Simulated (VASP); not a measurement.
# FePt (P4/mmm) in VASP: settings compared

The runs below take FePt through single point, relaxation of cell and atoms, with LDA, PBE, HF, RPBE+D4.

Everything below comes from runs of VASP 6.6.1. Logs are shortened: lines on timing, memory, paths and dates and some standing lists are left out, and cuts for length are marked.

**1. The cell of the first run**

It takes space group P4/mmm (No. 123, tetragonal). Conventional cell: a = 2.724 Å, b = 2.724 Å, c = 3.720 Å, α = 90.00°, β = 90.00°, γ = 90.00°. Pt (site symmetry 4/mmm) has 8 Fe at 2.68 Å and 4 Pt at 2.72 Å within 3.5 Å. Fe (site symmetry 4/mmm) has 8 Pt at 2.68 Å and 4 Fe at 2.72 Å within 3.5 Å.

**2. Single point, LDA, collinear spin, ferromagnetic start**

Contents of INCAR:

```
PREC = Accurate
ENCUT = 690
EDIFF = 1E-6
ISMEAR = 0
SIGMA = 0.05
LREAL = False
LASPH = True
NELM = 200
ALGO = Normal
ISIF = 2
LWAVE = False
LCHARG = True
ISPIN = 2
MAGMOM = 0 3
LORBIT = 11
LMAXMIX = 4
LELF = True
LVHAR = True
NBANDS = 28
GGA_COMPAT = False
```

Contents of KPOINTS:

```
Automatic mesh
0
Gamma
  10 10 7
```

Contents of POSCAR:

```
FePt
1.0
    2.7235000000      0.0000000000      0.0000000000
    0.0000000000      2.7235000000      0.0000000000
    0.0000000000      0.0000000000      3.7200000000
Pt Fe
1 1
Direct
    0.5000000000      0.5000000000      0.5000000000
    0.0000000000      0.0000000000      0.0000000000
```

Potentials or basis: VASP PAW LDA potentials, release 64 (Pt_sv_GW, Fe_sv).

Run with:

```console
> cat potpaw_LDA.64/Pt_sv_GW/POTCAR potpaw_LDA.64/Fe_sv/POTCAR > POTCAR
> mpirun -np 1 vasp_std > vasp.out
```

OUTCAR:

```text
PREC = Accurate
   ENCUT = 690
   EDIFF = 1E-6
   ISMEAR = 0
   LREAL = False
   LASPH = True
   NELM = 200
   ISIF = 2
   ISPIN = 2
   LORBIT = 11

 ion  position               nearest neighbor table
   1  0.500  0.500  0.500-   2 2.68   2 2.68   2 2.68   2 2.68   2 2.68   2 2.68   2 2.68   2 2.68

   2  0.000  0.000  0.000-   1 2.68   1 2.68   1 2.68   1 2.68   1 2.68   1 2.68   1 2.68   1 2.68

  LATTYP: Found a simple tetragonal cell.
 ALAT       =     2.7235000000
 C/A-ratio  =     1.3658894804

  Lattice vectors:

 A1 = (   2.7235000000,   0.0000000000,   0.0000000000)
 A2 = (   0.0000000000,   2.7235000000,   0.0000000000)
 A3 = (   0.0000000000,   0.0000000000,   3.7200000000)

Analysis of symmetry for initial positions (statically):
=====================================================================
 Subroutine PRICEL returns:
 Original cell was already a primitive cell.

 Routine SETGRP: Setting up the symmetry group for a
 simple tetragonal supercell.

 Subroutine GETGRP returns: Found 16 space group operations
 (whereof 16 operations were pure point group operations)
 out of a pool of 16 trial point group operations.

The static configuration has the point symmetry D_4h.

Analysis of symmetry for dynamics (positions and initial velocities):
=====================================================================
 Subroutine PRICEL returns:
 Original cell was already a primitive cell.

 Routine SETGRP: Setting up the symmetry group for a
 simple tetragonal supercell.

 Subroutine GETGRP returns: Found 16 space group operations
 (whereof 16 operations were pure point group operations)
 out of a pool of 16 trial point group operations.

The dynamic configuration has the point symmetry D_4h.

Analysis of structural, dynamic, and magnetic symmetry:
=====================================================================
 Subroutine PRICEL returns:
 Original cell was already a primitive cell.

 Routine SETGRP: Setting up the symmetry group for a
 simple tetragonal supercell.

 Subroutine GETGRP returns: Found 16 space group operations
 (whereof 16 operations were pure point group operations)
 out of a pool of 16 trial point group operations.

The overall configuration has the point symmetry D_4h.

 Subroutine INISYM returns: Found 16 space group operations
 (whereof 16 operations are pure point group operations),
 and found     1 'primitive' translations

----------------------------------------------------------------------------------------

                                     Primitive cell

  volume of cell :      27.5929

  direct lattice vectors                    reciprocal lattice vectors
     2.723500000  0.000000000  0.000000000     0.367174592  0.000000000  0.000000000
     0.000000000  2.723500000  0.000000000     0.000000000  0.367174592  0.000000000
     0.000000000  0.000000000  3.720000000     0.000000000  0.000000000  0.268817204

  length of vectors
     2.723500000  2.723500000  3.720000000     0.367174592  0.367174592  0.268817204

  position of ions in fractional coordinates (direct lattice)
     0.500000000  0.500000000  0.500000000
     0.000000000  0.000000000  0.000000000

  ion indices of the primitive-cell ions
   primitive index   ion index
                 1           1
                 2           2

----------------------------------------------------------------------------------------

 KPOINTS: Automatic mesh

Automatic generation of k-mesh.
 Grid dimensions read from file:
 generate k-points for:   10   10    7

 Generating k-lattice:

  Cartesian coordinates                     Fractional coordinates (reciprocal lattice)
     0.036717459  0.000000000  0.000000000     0.100000000  0.000000000  0.000000000
     0.000000000  0.036717459  0.000000000     0.000000000  0.100000000  0.000000000
     0.000000000  0.000000000  0.038402458     0.000000000  0.000000000  0.142857143

  Length of vectors
     0.036717459  0.036717459  0.038402458

  Shift w.r.t. Gamma in fractional coordinates (k-lattice)
     0.000000000  0.000000000  0.000000000

 Subroutine IBZKPT returns following result:
 ===========================================

 Found     84 irreducible k-points:

 Following reciprocal coordinates:
            Coordinates               Weight
  0.000000  0.000000  0.000000      1.000000
  0.100000  0.000000  0.000000      4.000000
  0.200000  0.000000  0.000000      4.000000
  0.300000  0.000000  0.000000      4.000000
  0.400000  0.000000  0.000000      4.000000
  0.500000  0.000000  0.000000      2.000000
[... 16 lines left out ...]
  0.100000  0.000000  0.142857      8.000000
  0.200000  0.000000  0.142857      8.000000
 [... further k-points ...]
   k-points           NKPTS =     84   k-points in BZ     NKDIM =     84   number of bands    NBANDS=     28
   number of dos      NEDOS =    301   number of ions     NIONS =      2
   total plane-waves  NPLWV =  18432
   dimension x,y,z NGX =    24 NGY =   24 NGZ =   32
   dimension x,y,z NGXF=    48 NGYF=   48 NGZF=   64
   ions per type =               1   1
   NGX,Y,Z   is equivalent  to a cutoff of  14.65, 14.65, 14.30 a.u.
   NGXF,Y,Z  is equivalent  to a cutoff of  29.30, 29.30, 28.60 a.u.
 SYSTEM =  unknown system
   PREC   = accura    normal or accurate (medium, high low for compatibility)
   ISTART =      0    job   : 0-new  1-cont  2-samecut
   ICHARG =      2    charge: 1-file 2-atom 10-const
   ISPIN  =      2    spin polarized calculation?
   LNONCOLLINEAR =      F non collinear calculations
   LSORBIT =      F    spin-orbit coupling
   LASPH  =      T    aspherical Exc in radial PAW
   ENCUT  =  690.0 eV  50.71 Ry    7.12 a.u.   5.83  5.83  7.97*2*pi/ulx,y,z
   NELM   =    200;   NELMIN=  2; NELMDL= -5     # of ELM steps
   EDIFF  = 0.1E-05   stopping-criterion for ELM
   LREAL  =      F    real-space projection
[... 7 lines left out ...]
   TEBEG  =    0.0;   TEEND  =   0.0 temperature during run
   PSTRESS=    0.0 pullay stress
   NELECT =      34.0000    total number of electrons
   NUPDOWN=      -1.0000    fix difference up-down
   EMIN   =  10.00;   EMAX   =-10.00  energy-range for DOS
   EFERMI =   0.00;   METHOD = LEGACY
   ISMEAR =     0;   SIGMA  =   0.05  broadening in eV -4-tet -1-fermi 0-gaus
   EFERMI_NEDOS =   21; number of points for ismear=-14 and -15
   IALGO  =     38    algorithm
   IMIX   =      4    mixing-type and parameters
     AMIX     =   0.40;   BMIX     =  1.00
     AMIX_MAG =   1.60;   BMIX_MAG =  1.00
  volume/ion in A,a.u.               =      13.80        93.10
  Fermi-wavevector in a.u.,A,eV,Ry     =   1.755100  3.316658 41.911067  3.080377
  Thomas-Fermi vector in A             =   2.824912
   LORBIT       =     11    0 simple, 1 ext, 2 COOP (PROOUT), +10 PAW based schemes
   GGA     = CA    functional components
   LHFCALC =     F    Hartree Fock is set to
   AEXX    =    0.0000 exact exchange contribution
   IVDW    =     0    specifies the selected vdW correction
   LEPSILON=     F    determine dielectric tensor
   LRPA    =     F    only Hartree local field effects (RPA)
 spin polarized calculation
 Gauss-broadening in eV      SIGMA  =   0.05
  energy-cutoff  :      690.00
  volume of cell :       27.59
 maximum number of plane-waves:      1152
 NGX is ok and might be reduce to    24

 number of electron      33.9999980 magnetization       3.1966886

 Free energy of the ion-electron system (eV)
  ---------------------------------------------------
  ext. energy  EPLUGINS =         0.00000000
  ---------------------------------------------------
  free energy    TOTEN  =       -16.84712853 eV

  energy without entropy =      -16.84513953  energy(sigma->0) =      -16.84613403

 E-fermi :  10.6307     XC(G=0): -13.9758

 val. band max:       10.6277083190   @ k =   0.5000   0.2000   0.4286
 cond. band min:      10.6391532521   @ k =   0.5000   0.2000   0.2857
 fundamental gap:      0.0114449331
 Fermi energy:        10.6306890984

 spin component 1

 k-point     1 :       0.0000    0.0000    0.0000
  band No.  band energies     occupation
      1     -87.8289      1.00000
      2     -76.9745      1.00000
      3     -43.6809      1.00000
      4     -43.4248      1.00000
      5     -43.4248      1.00000
      6     -42.1796      1.00000
[... 20 lines left out ...]
     27      31.9936      0.00000
     28      31.9936      0.00000

 k-point     2 :       0.1000    0.0000    0.0000
  band No.  band energies     occupation
      1     -87.8275      1.00000
      2     -76.9736      1.00000
      3     -43.6781      1.00000
      4     -43.4339      1.00000
      5     -43.4236      1.00000
      6     -42.1789      1.00000
[... 674 lines left out ...]
 k-point    24 :       0.2000    0.0000    0.1429
  band No.  band energies     occupation
      1     -87.8238      1.00000
      2     -76.9713      1.00000
      3     -43.6698      1.00000
      4     -43.4583      1.00000
      5     -43.4199      1.00000
      6     -42.2086      1.00000
[... 20 lines left out ...]
     27      33.5076      0.00000
     28      33.7456      0.00000

 [... further k-points ...]

 spin component 2

 k-point     1 :       0.0000    0.0000    0.0000
  band No.  band energies     occupation
      1     -87.6121      1.00000
      2     -73.9471      1.00000
      3     -41.9717      1.00000
      4     -41.8589      1.00000
      5     -41.8589      1.00000
      6     -40.6399      1.00000
[... 20 lines left out ...]
     27      32.1893      0.00000
     28      32.1893      0.00000

 k-point     2 :       0.1000    0.0000    0.0000
  band No.  band energies     occupation
      1     -87.6106      1.00000
      2     -73.9461      1.00000
      3     -41.9665      1.00000
      4     -41.8881      1.00000
      5     -41.8560      1.00000
      6     -40.6415      1.00000
[... 674 lines left out ...]
 k-point    24 :       0.2000    0.0000    0.1429
  band No.  band energies     occupation
      1     -87.6069      1.00000
      2     -73.9435      1.00000
      3     -41.9673      1.00000
      4     -41.9495      1.00000
      5     -41.8479      1.00000
      6     -40.6490      1.00000
[... 20 lines left out ...]
     27      33.8012      0.00000
     28      34.0578      0.00000

 [... further k-points ...]
[... 5 lines left out ...]
  --------------------------------------------------------------------------------------
  -------------------------------------------------------------------------------------
  Total       -2.3649127     -2.3649127     -2.1182072      0.0000000      0.0000000      0.0000000
  in kB     -137.3181649   -137.3181649   -122.9932652      0.0000000      0.0000000      0.0000000
  external PRESSURE =    -132.5431983 kB  Pullay stress =       0.0000000 kB

 VOLUME and BASIS-vectors are now :
 -----------------------------------------------------------------------------
  energy-cutoff  :      690.00
  volume of cell :       27.59
      direct lattice vectors                 reciprocal lattice vectors
     2.723500000  0.000000000  0.000000000     0.367174592  0.000000000  0.000000000
     0.000000000  2.723500000  0.000000000     0.000000000  0.367174592  0.000000000
     0.000000000  0.000000000  3.720000000     0.000000000  0.000000000  0.268817204

 POSITION                                       TOTAL-FORCE (eV/Angst)
 -----------------------------------------------------------------------------------
      1.36175      1.36175      1.86000         0.000000      0.000000      0.000000
      0.00000      0.00000      0.00000         0.000000      0.000000      0.000000
 -----------------------------------------------------------------------------------
    total drift:                                0.000000      0.000000     -0.000000

  FREE ENERGIE OF THE ION-ELECTRON SYSTEM (eV)
  ---------------------------------------------------
  free  energy   TOTEN  =       -16.8471285346 eV

  energy  without entropy=      -16.8451395344  energy(sigma->0) =      -16.84613403

 total charge

# of ion       s       p       d       f       tot
--------------------------------------------------
    1        4.447   6.099   7.830   0.018  18.394
    2        2.155   6.015   5.509   0.000  13.680
--------------------------------------------------
tot          6.602  12.114  13.339   0.018  32.074

 magnetization (x)

# of ion       s       p       d       f       tot
--------------------------------------------------
    1       -0.071  -0.010   0.431   0.002   0.353
    2        0.004   0.004   2.710   0.000   2.719
--------------------------------------------------
tot         -0.066  -0.006   3.141   0.002   3.071
```

Run time: 2.2 min. Hardware: 1 thread of Intel Xeon Platinum 8259CL at 2.50GHz (Skylake/Cascade Lake), shared host; peak memory 0.26 GiB.

What came out:

- Free energy: -16.8471 eV
- Pressure: -13.3 GPa
- Net moment: 3.20 μB per cell
- Site moments: Pt +0.35; Fe +2.72 μB
- Valence electrons inside the program's atomic spheres: Pt 18.39; Fe 13.68

Caveat: the cell stands under tension; spin-orbit coupling is left out, which moves the levels of the heavy elements.

**3. Single point, PBE, collinear spin, ferromagnetic start**

Contents of INCAR:

```
SYSTEM = FePt
PREC = Accurate ; ENCUT = 690
EDIFF = 1E-6 ; ISMEAR = -1
SIGMA = 0.05 ; LREAL = .FALSE.
LASPH = .TRUE. ; NELM = 200
ALGO = Normal ; ISIF = 2
LWAVE = .FALSE. ; LCHARG = .TRUE.
ISPIN = 2 ; MAGMOM = 0 3
LORBIT = 11 ; NUPDOWN = 3.0
LMAXMIX = 4 ; GGA = PE
LELF = .TRUE. ; LVHAR = .TRUE.
NBANDS = 28 ; GGA_COMPAT = .FALSE.
```

Contents of KPOINTS:

```
regular mesh
0
G
  8 8 6
  0 0 0
```

POSCAR is that of step 2.

Potentials or basis: VASP PAW PBE potentials, release 64 (Pt_sv_GW, Fe_sv).

Run with:

```console
> cat potpaw_PBE.64/Pt_sv_GW/POTCAR potpaw_PBE.64/Fe_sv/POTCAR > POTCAR
> mpirun -np 1 vasp_std > vasp.out
```

Run time: 45 s. Hardware: 1 thread of Intel Xeon 6975P-C (Granite Rapids), shared host; peak memory 0.25 GiB.

The run converged. Its results:

```
Free energy                                           : -14.8587 eV
Pressure                                              : 0.3 GPa
Net moment                                            : 3.00 μB per cell
Site moments                                          : Pt +0.24; Fe +2.68 μB
Valence electrons inside the program's atomic spheres : Pt 18.03; Fe 13.67
```

Stress tensor (GPa, compression positive):
```
-0.75  0.00  0.00
 0.00 -0.75  0.00
 0.00  0.00  2.36
```

Caveat: spin-orbit coupling is left out, which moves the levels of the heavy elements; the total moment is fixed, so each spin has its own Fermi level and the state may be an excited one.

[end of part 1 of 2]
